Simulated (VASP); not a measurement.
# HgTe (P3_121) in VASP: notebook

Runs on HgTe. Level: r2SCAN. Tasks: single point.

Everything below comes from runs of VASP 6.6.1. Logs are shortened: lines on timing, memory, paths and dates and some standing lists are left out, and cuts for length are marked.

## Step 1: The cell of the first run

Symmetry: P3_121, No. 152, trigonal system. Conventional cell: a = 4.815 Å, b = 4.815 Å, c = 10.250 Å, α = 90.00°, β = 90.00°, γ = 120.00°. Hg (site symmetry 2) has 4 Te at 2.69 to 3.50 Å within 3.6 Å. Te (site symmetry 2) has 4 Hg at 2.69 to 3.50 Å within 3.6 Å.

## Step 2: Single point, r2SCAN (biaxial strain in the a-b plane: +3.0 %, then relaxed in part)

Contents of POSCAR:

```
HgTe
1.0
    4.8152808514      0.0000000000      0.0000000000
   -2.4076404257      4.1701555437      0.0000000000
    0.0000000000      0.0000000000     10.2497055574
Hg Te
3 3
Direct
    0.2886911212      0.2886911212      0.0000000000
    0.0000000000      0.7113088788      0.6666666667
    0.7113088788      0.0000000000      0.3333333333
    0.5022846402      0.5022846402      0.5000000000
    0.0000000000      0.4977153598      0.1666666667
    0.4977153598      0.0000000000      0.8333333333
```

Contents of INCAR.step1:

```
SYSTEM = HgTe
PREC = Accurate ; ENCUT = 520
ISMEAR = 0 ; SIGMA = 0.02
LREAL = .False. ; LASPH = .True.
NELM = 80 ; NBANDS = 36
GGA = PE ; ALGO = Normal
EDIFF = 1E-4 ; LWAVE = .True.
LCHARG = .False.
```

Contents of INCAR.step2:

```
SYSTEM = HgTe
PREC = Accurate ; ENCUT = 520
EDIFF = 1E-7 ; ISMEAR = 0
SIGMA = 0.02 ; LREAL = .False.
LASPH = .True. ; NELM = 80
ALGO = Normal ; ISIF = 2
LWAVE = .False. ; LCHARG = .True.
METAGGA = R2SCAN ; LMIXTAU = .True.
LELF = .True. ; LVHAR = .True.
NBANDS = 36 ; ISTART = 1
```

Contents of KPOINTS:

```
regular mesh
0
Gamma
  6 6 4
  0 0 0
```

Potentials or basis: VASP PAW PBE potentials, release 64 (Hg, Te).

On the command line:

```bash
$ cat potpaw_PBE.64/Hg/POTCAR potpaw_PBE.64/Te/POTCAR > POTCAR
$ cp INCAR.step1 INCAR
$ mpirun -np 1 vasp_std > vasp.out
$ cp INCAR.step2 INCAR
$ mpirun -np 1 vasp_std > vasp.out
```

OUTCAR:

```text
SYSTEM = HgTe
   PREC = Accurate
   ENCUT = 520
   EDIFF = 1E-7
   ISMEAR = 0
   LREAL = .False.
   LASPH = .True.
   NELM = 80
   ISIF = 2
   METAGGA = R2SCAN
   ISTART = 1

 ion  position               nearest neighbor table
   1  0.289  0.289  0.000-   5 2.69   6 2.69   5 3.50   6 3.50   6 3.75   5 3.75
   2  0.000  0.711  0.667-   6 2.69   4 2.69   6 3.50   4 3.50   6 3.75   4 3.75
   3  0.711  0.000  0.333-   5 2.69   4 2.69   5 3.50   4 3.50   5 3.75   4 3.75
   4  0.502  0.502  0.500-   2 2.69   3 2.69   2 3.50   3 3.50   3 3.75   2 3.75
   5  0.000  0.498  0.167-   3 2.69   1 2.69   3 3.50   1 3.50   3 3.75   1 3.75
   6  0.498  0.000  0.833-   2 2.69   1 2.69   2 3.50   1 3.50   2 3.75   1 3.75

  LATTYP: Found a hexagonal cell.
 ALAT       =     4.8152808514
 C/A-ratio  =     2.1285789705

  Lattice vectors:

 A1 = (   4.8152808514,   0.0000000000,   0.0000000000)
 A2 = (  -2.4076404257,   4.1701555437,   0.0000000000)
 A3 = (   0.0000000000,   0.0000000000,  10.2497055574)

Analysis of symmetry for initial positions (statically):
=====================================================================
 Subroutine PRICEL returns:
 Original cell was already a primitive cell.

 Routine SETGRP: Setting up the symmetry group for a
 hexagonal supercell.

 Subroutine GETGRP returns: Found  6 space group operations
 (whereof  2 operations were pure point group operations)
 out of a pool of 24 trial point group operations.

The static configuration has the point symmetry C_2 .
 The point group associated with its full space group is D_3 .

Analysis of symmetry for dynamics (positions and initial velocities):
=====================================================================
 Subroutine PRICEL returns:
 Original cell was already a primitive cell.

 Routine SETGRP: Setting up the symmetry group for a
 hexagonal supercell.

 Subroutine GETGRP returns: Found  6 space group operations
 (whereof  2 operations were pure point group operations)
 out of a pool of 24 trial point group operations.

The dynamic configuration has the point symmetry C_2 .
 The point group associated with its full space group is D_3 .

 Subroutine INISYM returns: Found  6 space group operations
 (whereof  2 operations are pure point group operations),
 and found     1 'primitive' translations

----------------------------------------------------------------------------------------

                                     Primitive cell

  volume of cell :     205.8189

  direct lattice vectors                    reciprocal lattice vectors
     4.815280851  0.000000000  0.000000000     0.207672207  0.119899604  0.000000000
    -2.407640426  4.170155544  0.000000000     0.000000000  0.239799209  0.000000000
     0.000000000  0.000000000 10.249705557     0.000000000  0.000000000  0.097563778

  length of vectors
     4.815280851  4.815280851 10.249705557     0.239799209  0.239799209  0.097563778

  position of ions in fractional coordinates (direct lattice)
     0.288691121  0.288691121  0.000000000
     0.000000000  0.711308879  0.666666667
     0.711308879  0.000000000  0.333333333
     0.502284640  0.502284640  0.500000000
     0.000000000  0.497715360  0.166666667
     0.497715360  0.000000000  0.833333333

  ion indices of the primitive-cell ions
   primitive index   ion index
                 1           1
                 2           2
                 3           3
                 4           4
                 5           5
                 6           6

----------------------------------------------------------------------------------------

 KPOINTS: regular mesh

Automatic generation of k-mesh.
 Grid dimensions read from file:
 generate k-points for:    6    6    4

 Generating k-lattice:

  Cartesian coordinates                     Fractional coordinates (reciprocal lattice)
     0.034612034  0.019983267  0.000000000     0.166666667  0.000000000  0.000000000
     0.000000000  0.039966535  0.000000000     0.000000000  0.166666667  0.000000000
     0.000000000  0.000000000  0.024390945     0.000000000  0.000000000  0.250000000

  Length of vectors
     0.039966535  0.039966535  0.024390945

  Shift w.r.t. Gamma in fractional coordinates (k-lattice)
     0.000000000  0.000000000  0.000000000

 Subroutine IBZKPT returns following result:
 ===========================================

 Found     24 irreducible k-points:

 Following reciprocal coordinates:
            Coordinates               Weight
  0.000000  0.000000  0.000000      1.000000
  0.166667  0.000000  0.000000      6.000000
  0.333333  0.000000  0.000000      6.000000
  0.500000 -0.000000  0.000000      3.000000
  0.166667  0.166667  0.000000      6.000000
  0.333333  0.166667  0.000000     12.000000
[... 16 lines left out ...]
  0.333333  0.166667  0.500000     12.000000
  0.333333  0.333333  0.500000      2.000000
   k-points           NKPTS =     24   k-points in BZ     NKDIM =     24   number of bands    NBANDS=     36
   number of dos      NEDOS =    301   number of ions     NIONS =      6
   total plane-waves  NPLWV = 103680
   dimension x,y,z NGX =    36 NGY =   36 NGZ =   80
   dimension x,y,z NGXF=    72 NGYF=   72 NGZF=  160
   ions per type =               3   3
   NGX,Y,Z   is equivalent  to a cutoff of  12.43, 12.43, 12.98 a.u.
   NGXF,Y,Z  is equivalent  to a cutoff of  24.86, 24.86, 25.95 a.u.
 SYSTEM =  HgTe
   PREC   = accura    normal or accurate (medium, high low for compatibility)
   ISTART =      1    job   : 0-new  1-cont  2-samecut
   ICHARG =      0    charge: 1-file 2-atom 10-const
   ISPIN  =      1    spin polarized calculation?
   LNONCOLLINEAR =      F non collinear calculations
   LSORBIT =      F    spin-orbit coupling
   LASPH  =      T    aspherical Exc in radial PAW
   ENCUT  =  520.0 eV  38.22 Ry    6.18 a.u.   8.95  8.95 19.06*2*pi/ulx,y,z
   NELM   =     80;   NELMIN=  2; NELMDL=  0     # of ELM steps
   EDIFF  = 0.1E-06   stopping-criterion for ELM
   LREAL  =      F    real-space projection
   EDIFFG = 0.1E-05   stopping-criterion for IOM
   NSW    =      0    number of steps for IOM
   IBRION =     -1    ionic relax: 0-MD 1-quasi-New 2-CG
   NFREE  =      0    steps in history (QN), initial steepest desc. (CG)
   ISIF   =      2    stress and relaxation
   ISYM   =      2    0-nonsym 1-usesym 2-fastsym
   POTIM  = 0.5000    time-step for ionic-motion
   TEBEG  =    0.0;   TEEND  =   0.0 temperature during run
   PSTRESS=    0.0 pullay stress
   NELECT =      54.0000    total number of electrons
   NUPDOWN=      -1.0000    fix difference up-down
   EMIN   =  10.00;   EMAX   =-10.00  energy-range for DOS
   EFERMI =   0.00;   METHOD = LEGACY
   ISMEAR =     0;   SIGMA  =   0.02  broadening in eV -4-tet -1-fermi 0-gaus
   EFERMI_NEDOS =   21; number of points for ismear=-14 and -15
   IALGO  =     38    algorithm
   IMIX   =      4    mixing-type and parameters
     AMIX     =   0.40;   BMIX     =  1.00
     AMIX_MAG =   1.60;   BMIX_MAG =  1.00
  volume/ion in A,a.u.               =      34.30       231.49
  Fermi-wavevector in a.u.,A,eV,Ry     =   1.048040  1.980508 14.944460  1.098387
  Thomas-Fermi vector in A             =   2.182945
   LORBIT       =      0    0 simple, 1 ext, 2 COOP (PROOUT), +10 PAW based schemes
   METAGGA = R2SCAN    functional components
   LHFCALC =     F    Hartree Fock is set to
   AEXX    =    0.0000 exact exchange contribution
   IVDW    =     0    specifies the selected vdW correction
   LEPSILON=     F    determine dielectric tensor
   LRPA    =     F    only Hartree local field effects (RPA)
 non-spin polarized calculation
 Gauss-broadening in eV      SIGMA  =   0.02
  energy-cutoff  :      520.00
  volume of cell :      205.82
 maximum number of plane-waves:      5568
   NGX = 17   NGY = 17   NGZ = 39

 number of electron      54.0000001 magnetization

 Free energy of the ion-electron system (eV)
  ---------------------------------------------------
  ext. energy  EPLUGINS =         0.00000000
  ---------------------------------------------------
  free energy    TOTEN  =      -225.24826972 eV

  energy without entropy =     -225.24826972  energy(sigma->0) =     -225.24826972

 E-fermi :   2.5192     XC(G=0):  -9.3265

 val. band max:        2.4365643754   @ k =   0.0000   0.0000   0.5000
 cond. band min:       3.6282363215   @ k =   0.0000   0.0000   0.0000
 fundamental gap:      1.1916719460
 Fermi energy:         2.5191961828

 k-point     1 :       0.0000    0.0000    0.0000
  band No.  band energies     occupation
      1      -9.5862      2.00000
      2      -8.6665      2.00000
      3      -8.6665      2.00000
      4      -4.9355      2.00000
      5      -4.9355      2.00000
      6      -4.6460      2.00000
[... 28 lines left out ...]
     35       7.3338      0.00000
     36       8.0626      0.00000

 k-point     2 :       0.1667    0.0000    0.0000
  band No.  band energies     occupation
      1      -9.4756      2.00000
      2      -8.6639      2.00000
      3      -8.6279      2.00000
      4      -4.9644      2.00000
      5      -4.9479      2.00000
      6      -4.6405      2.00000
[... 28 lines left out ...]
     35       7.5295      0.00000
     36       8.1204      0.00000

 k-point     3 :       0.3333    0.0000    0.0000
  band No.  band energies     occupation
      1      -9.2141      2.00000
      2      -8.6862      2.00000
      3      -8.5477      2.00000
      4      -4.9663      2.00000
      5      -4.9273      2.00000
      6      -4.6428      2.00000
[... 28 lines left out ...]
     35       8.2574      0.00000
     36       8.7955      0.00000
[... 742 lines left out ...]
 k-point    23 :       0.3333    0.1667    0.5000
  band No.  band energies     occupation
      1      -8.9696      2.00000
      2      -8.8684      2.00000
      3      -8.4357      2.00000
      4      -5.2465      2.00000
      5      -4.6210      2.00000
      6      -4.5601      2.00000
[... 28 lines left out ...]
     35       8.5110      0.00000
     36       8.9459      0.00000

 k-point    24 :       0.3333    0.3333    0.5000
  band No.  band energies     occupation
      1      -8.8552      2.00000
      2      -8.8552      2.00000
      3      -8.4829      2.00000
      4      -5.2377      2.00000
      5      -4.5648      2.00000
      6      -4.5648      2.00000
[... 28 lines left out ...]
     35       8.6147      0.00000
     36       8.6147      0.00000

------------------------ aborting loop because EDIFF is reached ----------------------------------------

  FORCE on cell =-STRESS in cart. coord.  units (eV):
  Direction    XX          YY          ZZ          XY          YZ          ZX
  --------------------------------------------------------------------------------------
  -------------------------------------------------------------------------------------
  Total       -0.5174300     -0.5174300      0.1843726      0.0000000      0.0000000     -0.0000000
  in kB       -4.0278835     -4.0278835      1.4352306      0.0000000      0.0000000     -0.0000000
  external PRESSURE =      -2.2068455 kB  Pullay stress =       0.0000000 kB

 VOLUME and BASIS-vectors are now :
 -----------------------------------------------------------------------------
  energy-cutoff  :      520.00
  volume of cell :      205.82
      direct lattice vectors                 reciprocal lattice vectors
     4.815280851  0.000000000  0.000000000     0.207672207  0.119899604  0.000000000
    -2.407640426  4.170155544  0.000000000     0.000000000  0.239799209  0.000000000
     0.000000000  0.000000000 10.249705557     0.000000000  0.000000000  0.097563778

 POSITION                                       TOTAL-FORCE (eV/Angst)
 -----------------------------------------------------------------------------------
      0.69506      1.20389      0.00000         0.003085      0.005343      0.000000
     -1.71258      2.96627      6.83314         0.003085     -0.005343      0.000000
      3.42515      0.00000      3.41657        -0.006170     -0.000000     -0.000000
      1.20932      2.09461      5.12485        -0.019864     -0.034406      0.000000
     -1.19832      2.07555      1.70828        -0.019864      0.034406      0.000000
      2.39664      0.00000      8.54142         0.039728     -0.000000      0.000000
 -----------------------------------------------------------------------------------
    total drift:                                0.000001      0.000001      0.000000

  FREE ENERGIE OF THE ION-ELECTRON SYSTEM (eV)
  ---------------------------------------------------
  free  energy   TOTEN  =      -225.2482697227 eV

  energy  without entropy=     -225.2482697227  energy(sigma->0) =     -225.24826972
```

It took 5.4 min on 1 thread of Intel Xeon 6975P-C (Granite Rapids), shared host; peak memory 0.43 GiB.

What came out:

```yaml
Free_energy: -225.2483 eV
Pressure: -0.2 GPa
Largest_force: 0.040 eV/Å
Band_gap_on_the_k_mesh: 1.19 eV, indirect (least direct gap 1.25 eV)
```

Forces in eV/Å, atoms in the order of the input:
```
Hg   0.003  0.005  0.000
Hg   0.003 -0.005  0.000
Hg  -0.006  0.000  0.000
Te  -0.020 -0.034  0.000
Te  -0.020  0.034  0.000
Te   0.040  0.000  0.000
```

Stress tensor (GPa, compression positive):
```
-0.40  0.00  0.00
 0.00 -0.40  0.00
 0.00  0.00  0.14
```

Levels at points of the mesh, in eV from the valence-band top:
| k point | band 25 | band 26 | band 27 | band 28 | band 29 | band 30 |
| --- | --- | --- | --- | --- | --- | --- |
| (0.00, 0.00, 0.00) | -0.16 | -0.16 | -0.06 | 1.19 | 2.57 | 2.57 |
| (0.50, 0.00, 0.00) | -1.08 | -0.93 | -0.72 | 1.38 | 2.20 | 2.28 |
| (0.00, 0.00, 0.50) | -0.24 | -0.24 | 0.00 | 1.97 | 1.97 | 2.50 |
| (0.50, 0.00, 0.50) | -1.85 | -0.86 | -0.53 | 1.61 | 2.14 | 2.73 |

Caveat: the cell differs from its parent crystal (biaxial strain in the a-b plane: +3.0 %, then relaxed in part); the PAW data sets were made with another functional, which shifts forces and pressure a little; spin-orbit coupling is left out, which moves the levels of the heavy elements. A k mesh can miss the band edges.

## Step 3: Single point, r2SCAN (volume scaled by 0.94, then relaxed in part)

Contents of POSCAR:

```
HgTe
1.0
    4.5549827246      0.0000000000      0.0000000000
   -2.2774913623      3.9447307533      0.0000000000
    0.0000000000      0.0000000000     10.2842917274
Hg Te
3 3
Direct
    0.3352966756      0.3352966756      0.0000000000
    0.0000000000      0.6647033244      0.6666666667
    0.6647033244      0.0000000000      0.3333333333
    0.4702172187      0.4702172187      0.5000000000
    0.0000000000      0.5297827813      0.1666666667
    0.5297827813      0.0000000000      0.8333333333
```

Contents of INCAR.step1:

```
SYSTEM = HgTe
PREC = Accurate
ENCUT = 520
ISMEAR = 0
SIGMA = 0.02
LREAL = .False.
LASPH = .True.
NELM = 80
NBANDS = 36
GGA = PE
ALGO = Normal
EDIFF = 1E-4
LWAVE = .True.
LCHARG = .False.
```

Contents of INCAR.step2:

```
SYSTEM = HgTe
PREC = Accurate
ENCUT = 520
EDIFF = 1E-6
ISMEAR = 0
SIGMA = 0.02
LREAL = .False.
LASPH = .True.
NELM = 80
ALGO = Normal
ISIF = 2
LWAVE = .False.
LCHARG = .True.
METAGGA = R2SCAN
LMIXTAU = .True.
LELF = .True.
LVHAR = .True.
NBANDS = 36
ISTART = 1
```

Contents of KPOINTS:

```
Automatic mesh
0
Gamma
  6 6 4
  0 0 0
```

Potentials or basis: VASP PAW PBE potentials, release 64 (Hg, Te).

On the command line:

```bash
$ cat potpaw_PBE.64/Hg/POTCAR potpaw_PBE.64/Te/POTCAR > POTCAR
$ cp INCAR.step1 INCAR
$ mpirun -np 1 vasp_std > vasp.out
$ cp INCAR.step2 INCAR
$ mpirun -np 1 vasp_std > vasp.out
```

Run time: 3.8 min. Hardware: 1 thread of Intel Xeon 6975P-C (Granite Rapids), shared host; peak memory 0.42 GiB.

Results (log left out):

| Item | Value |
| --- | --- |
| Free energy | -225.2284 eV |
| Pressure | 1.4 GPa |
| Largest force | 0.033 eV/Å |
| Band gap on the k mesh | 0.70 eV, indirect (least direct gap 0.91 eV) |

Forces in eV/Å, atoms in the order of the input:
```
Hg   0.005  0.008  0.000
Hg   0.005 -0.008  0.000
Hg  -0.010  0.000  0.000
Te  -0.017 -0.029  0.000
Te  -0.017  0.029  0.000
Te   0.033  0.000  0.000
```

Levels at points of the mesh, in eV from the valence-band top:
```tsv
k point	band 25	band 26	band 27	band 28	band 29	band 30
(0.00, 0.00, 0.00)	-0.26	-0.21	-0.21	0.70	2.49	2.49
(0.50, 0.00, 0.00)	-1.51	-1.15	-0.96	0.79	1.70	1.95
(0.00, 0.00, 0.50)	-0.29	-0.29	0.00	1.69	1.69	2.49
(0.50, 0.00, 0.50)	-2.06	-1.18	-0.91	1.12	1.61	2.73
```

Caveat: the PAW data sets were made with another functional, which shifts forces and pressure a little; spin-orbit coupling is left out, which moves the levels of the heavy elements. A k mesh can miss the band edges.

[end of part 1 of 2]
